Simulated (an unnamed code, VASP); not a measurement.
**MgO2: VASP beside the unnamed code**

Contents of INCAR:

```
PREC = Accurate
ENCUT = 840
EDIFF = 1E-6
ISMEAR = 0
SIGMA = 0.05
LREAL = F
LASPH = T
NELM = 120
ALGO = Normal
ISIF = 2
LWAVE = F
LCHARG = F
GGA = PS
NBANDS = 18
GGA_COMPAT = F
```

The input KPOINTS:

```
regular mesh
0
Gamma
  12 12 12
```

The input POSCAR:

```
MgO2
1.0
    1.5405705754      0.8894488364      3.4939788749
   -1.5405705754      0.8894488364      3.4939788749
    0.0000000000     -1.7788976728      3.4939788749
Mg O
1 2
Direct
    0.0000000000      0.0000000000      0.0000000000
    0.4287860000      0.4287860000      0.4287860000
    0.5712140000      0.5712140000      0.5712140000
```

Input for the unnamed code:

```yaml
crystal:
  lattice:
    - [1.5405705754, 0.8894488364, 3.4939788749]
    - [-1.5405705754, 0.8894488364, 3.4939788749]
    - [0.0, -1.7788976728, 3.4939788749]
  atoms:
    - { symbol: Mg, position: [0.0, 0.0, 0.0] }
    - { symbol: O, position: [0.428786, 0.428786, 0.428786] }
    - { symbol: O, position: [0.571214, 0.571214, 0.571214] }
basis:
  ecutwfc: 420
kpoints:
  mp_grid: { grid: [12, 12, 12] }
hamiltonian:
  xc: pbesol
scf:
  occupations: { method: gaussian, width: 0.05 }
output:
  forces: true
  stress: true
  eigenvalues: true
```

Change from the starting cell: strain -0.040 along x and y, +0.000 along z, atoms carried along.

Alike in both runs: task single point; functional PBEsol; k mesh 12 × 12 × 12; occupations gaussian, width 0.05 eV; no spin polarisation.

|  | VASP | unnamed code |
| --- | --- | --- |
| version | VASP 6.6.1 | unnamed code |
| potentials or method | VASP PAW PBE potentials, release 64 (Mg_sv, O) | scalar-relativistic, plane waves, PAW |
| plane-wave cutoff (eV) | 840 | 420 |
| valence electrons in the cell | 22 | 22 |

VASP gave:

| Property | Result |
| --- | --- |
| gap on the k mesh at the Fermi level (eV) | 2.07 |
| least direct gap on the mesh (eV) | 2.07 |
| pressure (GPa) | 4.9 |
| traceless stress, the component that is largest in VASP (GPa) | -8.98 |
| rms of the force components (eV/Å) | 0.356 |

Question: What did the unnamed code give for the same quantities?

Answer: gap on the k mesh at the Fermi level (eV): 2.10; least direct gap on the mesh (eV): 2.10; pressure (GPa): 4.4; traceless stress, the component that is largest in VASP (GPa): -9.69; rms of the force components (eV/Å): 0.406.

VASP's potentials were made for PBE, not for PBEsol. Atom by atom the forces differ by 0.050 eV/Å (rms over components).

How long it took:

- unnamed code: 2.3 s of wall time on 1 thread (processor not recorded), started by `dft run input.yaml --threads 1 --pin off --max-ram 1228MiB --backend cpu --events-out ev --progress --plain --runs-dir out`.

Each time is that of a single run on a host shared with other jobs, which can slow it. A run may also have computed things that aren't shown. The unnamed code was a development build.
